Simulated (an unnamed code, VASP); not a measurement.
One calculation of Ge, two programs

```
Ge
1.0
     4.00415    0.00000    0.00000
    -2.00207    3.46769    0.00000
     0.00000    0.00000   13.14504
Ge
8
Cartesian
  0.0000 0.0000 5.3475
  0.0000 0.0000 7.7975
  0.0000 0.0000 11.9200
  0.0000 0.0000 1.2250
  0.0000 2.3118 4.5237
  2.0021 1.1559 8.6213
  2.0021 1.1559 11.0962
  0.0000 2.3118 2.0488
```

Alike in both runs: functional PBEsol; k mesh 12 × 12 × 4; occupations gaussian, width 0.01 eV; no spin polarisation.

The unnamed code relaxed the structure, and its values are those at the end. VASP's run is a single point on that final structure, the one shown.

|  | VASP | unnamed code |
| --- | --- | --- |
| version | VASP 6.6.1 | unnamed code |
| potentials or method | VASP PAW PBE potentials, release 64 (Ge_d) | scalar-relativistic, plane waves, PAW |
| plane-wave cutoff (eV) | 520 | 420 |
| valence electrons in the cell | 112 | 112 |

|  | VASP | unnamed code | unnamed code less VASP |
| --- | --- | --- | --- |
| gap on the k mesh at the Fermi level (eV) | 0.01 | 0.01 | -0.002 |
| least direct gap on the mesh (eV) | 0.05 | 0.05 | +0.004 |
| pressure (GPa) | -0.1 | 0.0 | +0.10 |

VASP's potentials were made for PBE, not for PBEsol, and the unnamed code warns of the same on its side.

Cost of the runs:

|  | unnamed code | VASP |
| --- | --- | --- |
| wall time | 11 s | not given |
| run on | 8 threads | 4 cores (one MPI rank each) |
| processor | Intel Xeon 6975P-C (Granite Rapids) | Intel Xeon 6975P-C (Granite Rapids) |
| launch command | `dft run input.yaml --threads 8 --pin off --max-ram 24576MiB --backend cpu --events-out ev --progress --plain --runs-dir out` | `mpirun -np 4 vasp_std > vasp.out` |

Each time is that of a single run on a shared host, so it is rough. The unnamed code's time covers its whole relaxation, of 4 steps. The unnamed code was a development build. These times show the scale of the cost.
